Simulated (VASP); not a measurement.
# EuO (rocksalt type) (Fm-3m) in VASP: notebook, part 2 of 2

VASP 6.6.1. The steps go on from the part before.

### Step 3. Electric field gradients, PBE, collinear spin, ferromagnetic start

This run uses another cell than the first one, of 16.20 Å³/atom.

INCAR

```
SYSTEM = EuO
PREC = Accurate ; ENCUT = 520
EDIFF = 1E-8 ; ISMEAR = -1
SIGMA = 0.05 ; LREAL = .FALSE.
LASPH = .TRUE. ; NELM = 200
ALGO = Normal ; ISIF = 2
LWAVE = .FALSE. ; LCHARG = .FALSE.
ISPIN = 2 ; MAGMOM = 7 0
LORBIT = 11 ; LMAXMIX = 6
GGA = PE ; LEFG = .TRUE.
NBANDS = 22 ; GGA_COMPAT = .FALSE.
```

KPOINTS

```
Automatic mesh
0
G
  14 14 14
  0 0 0
```

POSCAR

```
EuO
1.0
    0.0000000000      2.5303827896      2.5303827896
    2.5303827896      0.0000000000      2.5303827896
    2.5303827896      2.5303827896      0.0000000000
Eu O
1 1
Direct
    0.0000000000      0.0000000000      0.0000000000
    0.5000000000      0.5000000000      0.5000000000
```

Potentials or basis: VASP PAW PBE potentials, release 64 (Eu, O).

The run is started by

```console
$ cat potpaw_PBE.64/Eu/POTCAR potpaw_PBE.64/O/POTCAR > POTCAR
$ mpirun -np 1 vasp_std > vasp.out
```

OUTCAR:

```text
SYSTEM = EuO
   PREC = Accurate
   ENCUT = 520
   EDIFF = 1E-8
   ISMEAR = -1
   LREAL = .FALSE.
   LASPH = .TRUE.
   NELM = 200
   ISIF = 2
   ISPIN = 2
   LORBIT = 11
   GGA = PE

 ion  position               nearest neighbor table
   1  0.000  0.000  0.000-   2 2.53   2 2.53   2 2.53   2 2.53   2 2.53   2 2.53
   2  0.500  0.500  0.500-   1 2.53   1 2.53   1 2.53   1 2.53   1 2.53   1 2.53

  LATTYP: Found a face centered cubic cell.
 ALAT       =     5.0607655792

  Lattice vectors:

 A1 = (   0.0000000000,   2.5303827896,   2.5303827896)
 A2 = (   2.5303827896,   0.0000000000,   2.5303827896)
 A3 = (   2.5303827896,   2.5303827896,   0.0000000000)

Analysis of symmetry for initial positions (statically):
=====================================================================
 Subroutine PRICEL returns:
 Original cell was already a primitive cell.

 Routine SETGRP: Setting up the symmetry group for a
 face centered cubic supercell.

 Subroutine GETGRP returns: Found 48 space group operations
 (whereof 48 operations were pure point group operations)
 out of a pool of 48 trial point group operations.

The static configuration has the point symmetry O_h .

Analysis of symmetry for dynamics (positions and initial velocities):
=====================================================================
 Subroutine PRICEL returns:
[... 1389 lines left out ...]
  --------------------------------------------------------------------------------------
  -------------------------------------------------------------------------------------
  Total       -0.0552862     -0.0552862     -0.0552862      0.0000000     -0.0000000      0.0000000
  in kB       -2.7336227     -2.7336227     -2.7336227      0.0000000     -0.0000000      0.0000000
  external PRESSURE =      -2.7336227 kB  Pullay stress =       0.0000000 kB

 VOLUME and BASIS-vectors are now :
 -----------------------------------------------------------------------------
  energy-cutoff  :      520.00
  volume of cell :       32.40
      direct lattice vectors                 reciprocal lattice vectors
     0.000000000  2.530382790  2.530382790    -0.197598562  0.197598562  0.197598562
     2.530382790  0.000000000  2.530382790     0.197598562 -0.197598562  0.197598562
     2.530382790  2.530382790  0.000000000     0.197598562  0.197598562 -0.197598562

 POSITION                                       TOTAL-FORCE (eV/Angst)
 -----------------------------------------------------------------------------------
      0.00000      0.00000      0.00000         0.000000     -0.000000      0.000000
      2.53038      2.53038      2.53038        -0.000000      0.000000     -0.000000
 -----------------------------------------------------------------------------------
    total drift:                                0.000000      0.000000      0.000000

  FREE ENERGIE OF THE ION-ELECTRON SYSTEM (eV)
  ---------------------------------------------------
  free  energy   TOTEN  =       -22.0445207549 eV

  energy  without entropy=      -22.0320958604  energy(sigma->0) =      -22.03830831

 Electric field gradients (V/A^2)
---------------------------------------------------------------------
 ion       V_xx      V_yy      V_zz      V_xy      V_xz      V_yz
---------------------------------------------------------------------
   1       0.000    -0.000    -0.000     0.000     0.000     0.000
   2       0.000    -0.000     0.000    -0.002    -0.002    -0.002
---------------------------------------------------------------------

 Electric field gradients after diagonalization (V/A^2)
 (convention: |V_zz| > |V_xx| > |V_yy|)
----------------------------------------------------------------------
 ion       V_xx      V_yy      V_zz     asymmetry (V_yy - V_xx)/ V_zz
----------------------------------------------------------------------
   1      -0.000    -0.000     0.001       0.000
   2       0.002     0.002    -0.004       0.000
----------------------------------------------------------------------

           NMR quadrupolar parameters

 Cq : quadrupolar parameter    Cq=e*Q*V_zz/h
 eta: asymmetry parameters     (V_yy - V_xx)/ V_zz
 Q  : nuclear electric quadrupole moment in mb (millibarn)
----------------------------------------------------------------------
 ion       Cq(MHz)       eta       Q (mb)
----------------------------------------------------------------------
   1       0.000       0.000       1.000
   2      -0.000       0.000       1.000
----------------------------------------------------------------------

 total charge

# of ion       s       p       d       f       tot
--------------------------------------------------
    1        2.033   5.769   0.430   6.597  14.828
    2        1.556   3.409   0.000   0.000   4.965
--------------------------------------------------
tot          3.588   9.178   0.430   6.597  19.793

 magnetization (x)

# of ion       s       p       d       f       tot
--------------------------------------------------
    1       -0.012  -0.105   0.147   6.538   6.568
    2       -0.004  -0.091   0.000   0.000  -0.096
--------------------------------------------------
tot         -0.017  -0.196   0.147   6.538   6.473
```

stdout:

```text
POSCAR found type information on POSCAR EuO
 POSCAR found :  2 types and       2 ions
 scaLAPACK will be used
 LDA part: xc-table for (Slater+PW92), standard interpolation
 POSCAR, INCAR and KPOINTS ok, starting setup
 FFT: planning ... GRIDC
 FFT: planning ... GRID_SOFT
 FFT: planning ... GRID
 WAVECAR not read
 entering main loop
ion   1

ion   2
```

Run time: 3.9 min. Hardware: 1 thread of Oxide Virtual Turin-like, shared host; peak memory 0.24 GiB.

Results:

* Free energy: -22.0445 eV
* Pressure: -0.3 GPa
* Net moment: 6.94 μB per cell
* Site moments: Eu +6.57; O -0.10 μB
* Largest electric field gradient by atom: under 0.05 V/Å² on every atom
* Valence electrons inside the program's atomic spheres: Eu 14.83; O 4.96

Caveat: spin-orbit coupling is left out, which moves the levels of the heavy elements; a cell with one magnetic atom can't hold antiferromagnetic order, which such compounds often take; semilocal functionals describe open f shells poorly, which spoils levels, moments and volumes. The state reached can hang on the start; a lower one may exist.

### Step 4. Electric field gradients, PBE, collinear spin, ferromagnetic start (16.61 Å³/atom)

This run uses another cell than the first one, of 16.61 Å³/atom.

INCAR

```
SYSTEM = EuO
PREC = Accurate
ENCUT = 520
EDIFF = 1E-8
ISMEAR = -1
SIGMA = 0.05
LREAL = .FALSE.
LASPH = .TRUE.
NELM = 200
ALGO = Normal
ISIF = 2
LWAVE = .FALSE.
LCHARG = .FALSE.
ISPIN = 2
MAGMOM = 7 0
LORBIT = 11
LMAXMIX = 6
GGA = PE
LEFG = .TRUE.
NBANDS = 22
GGA_COMPAT = .FALSE.
```

KPOINTS

```
regular mesh
0
G
  14 14 14
  0 0 0
```

POSCAR

```
EuO
1.0
    0.0000000000      2.5512959924      2.5512959924
    2.5512959924      0.0000000000      2.5512959924
    2.5512959924      2.5512959924      0.0000000000
Eu O
1 1
Direct
    0.0000000000      0.0000000000      0.0000000000
    0.5000000000      0.5000000000      0.5000000000
```

Potentials or basis: VASP PAW PBE potentials, release 64 (Eu, O).

The run is started by

```console
$ cat potpaw_PBE.64/Eu/POTCAR potpaw_PBE.64/O/POTCAR > POTCAR
$ mpirun -np 1 vasp_std > vasp.out
```

OUTCAR:

```text
SYSTEM = EuO
   PREC = Accurate
   ENCUT = 520
   EDIFF = 1E-8
   ISMEAR = -1
   LREAL = .FALSE.
   LASPH = .TRUE.
   NELM = 200
   ISIF = 2
   ISPIN = 2
   LORBIT = 11
   GGA = PE

 ion  position               nearest neighbor table
   1  0.000  0.000  0.000-   2 2.55   2 2.55   2 2.55   2 2.55   2 2.55   2 2.55
   2  0.500  0.500  0.500-   1 2.55   1 2.55   1 2.55   1 2.55   1 2.55   1 2.55

  LATTYP: Found a face centered cubic cell.
 ALAT       =     5.1025919848

[... 1446 lines left out ...]
---------------------------------------------------------------------

 Electric field gradients after diagonalization (V/A^2)
 (convention: |V_zz| > |V_xx| > |V_yy|)
----------------------------------------------------------------------
 ion       V_xx      V_yy      V_zz     asymmetry (V_yy - V_xx)/ V_zz
----------------------------------------------------------------------
   1       0.000     0.000    -0.000       0.000
   2       0.001     0.001    -0.003       0.000
----------------------------------------------------------------------

           NMR quadrupolar parameters

 Cq : quadrupolar parameter    Cq=e*Q*V_zz/h
 eta: asymmetry parameters     (V_yy - V_xx)/ V_zz
 Q  : nuclear electric quadrupole moment in mb (millibarn)
----------------------------------------------------------------------
 ion       Cq(MHz)       eta       Q (mb)
----------------------------------------------------------------------
   1      -0.000       0.000       1.000
   2      -0.000       0.000       1.000
----------------------------------------------------------------------

 total charge

# of ion       s       p       d       f       tot
--------------------------------------------------
    1        2.032   5.766   0.409   6.606  14.813
    2        1.555   3.400   0.000   0.000   4.955
--------------------------------------------------
tot          3.587   9.166   0.409   6.606  19.768

 magnetization (x)

# of ion       s       p       d       f       tot
--------------------------------------------------
    1       -0.012  -0.106   0.144   6.551   6.577
    2       -0.004  -0.092   0.000   0.000  -0.096
--------------------------------------------------
tot         -0.016  -0.198   0.144   6.551   6.482
```

OSZICAR:

```text
N       E                     dE             d eps       ncg     rms          rms(c)
DAV:   1     0.143293290795E+03    0.14329E+03   -0.89691E+03 12752   0.496E+03
DAV:   2    -0.201040566217E+01   -0.14530E+03   -0.12619E+03 12526   0.408E+02
[... 11 lines left out ...]
DAV:  14    -0.220384186293E+02    0.14588E-04   -0.40645E-05 15554   0.721E-02    0.505E-02
DAV:  15    -0.220384179559E+02    0.67340E-06   -0.94143E-06 15652   0.378E-02    0.323E-02
DAV:  16    -0.220384189713E+02   -0.10154E-05   -0.15719E-06 14554   0.127E-02    0.144E-02
DAV:  17    -0.220384187976E+02    0.17368E-06   -0.96298E-07 13864   0.186E-02    0.738E-03
DAV:  18    -0.220384187700E+02    0.27590E-07   -0.11316E-07 15626   0.435E-03    0.493E-03
DAV:  19    -0.220384187705E+02   -0.49113E-09   -0.44659E-09  7862   0.868E-04
   1 F= -.22038419E+02 E0= -.22032257E+02  d E =-.123242E-01  mag=     6.9533
```

stdout:

```text
POSCAR found type information on POSCAR EuO
 POSCAR found :  2 types and       2 ions
 scaLAPACK will be used
 LDA part: xc-table for (Slater+PW92), standard interpolation
 POSCAR, INCAR and KPOINTS ok, starting setup
 FFT: planning ... GRIDC
 FFT: planning ... GRID_SOFT
 FFT: planning ... GRID
 WAVECAR not read
 entering main loop
ion   1

ion   2
```

Wall time 4.3 min (1 thread of Oxide Virtual Turin-like, shared host); peak memory 0.25 GiB.

What came out:

- Free energy: -22.0384 eV
- Pressure: -2.5 GPa
- Net moment: 6.95 μB per cell
- Site moments: Eu +6.58; O -0.10 μB
- Largest electric field gradient by atom: under 0.05 V/Å² on every atom
- Valence electrons inside the program's atomic spheres: Eu 14.81; O 4.96

Caveat: spin-orbit coupling is left out, which moves the levels of the heavy elements; a cell with one magnetic atom can't hold antiferromagnetic order, which such compounds often take; semilocal functionals describe open f shells poorly, which spoils levels, moments and volumes.

### Step 5. Overview

```tsv
cell	gap on the mesh (eV)	pressure (GPa)	moment (μB)
a = 3.548 Å, angles 60.0°, 2 atoms	none	2.4	6.93
a = 3.579 Å, angles 60.0°, 2 atoms	none	-0.3	6.94
a = 3.608 Å, angles 60.0°, 2 atoms	none	-2.5	6.95
```

Alike in all rows: task electric field gradients; level PBE; potentials or basis VASP PAW PBE potentials, release 64 (Eu, O); spin collinear, ferromagnetic start; k mesh 14 × 14 × 14; cutoff (eV) 520; smearing fermi-dirac 0.05 eV.

Caveats: spin-orbit coupling is left out, which moves the levels of the heavy elements; a cell with one magnetic atom can't hold antiferromagnetic order, which such compounds often take; semilocal functionals describe open f shells poorly, which spoils levels, moments and volumes.

Absolute energies hang on the potentials; compare differences alone.
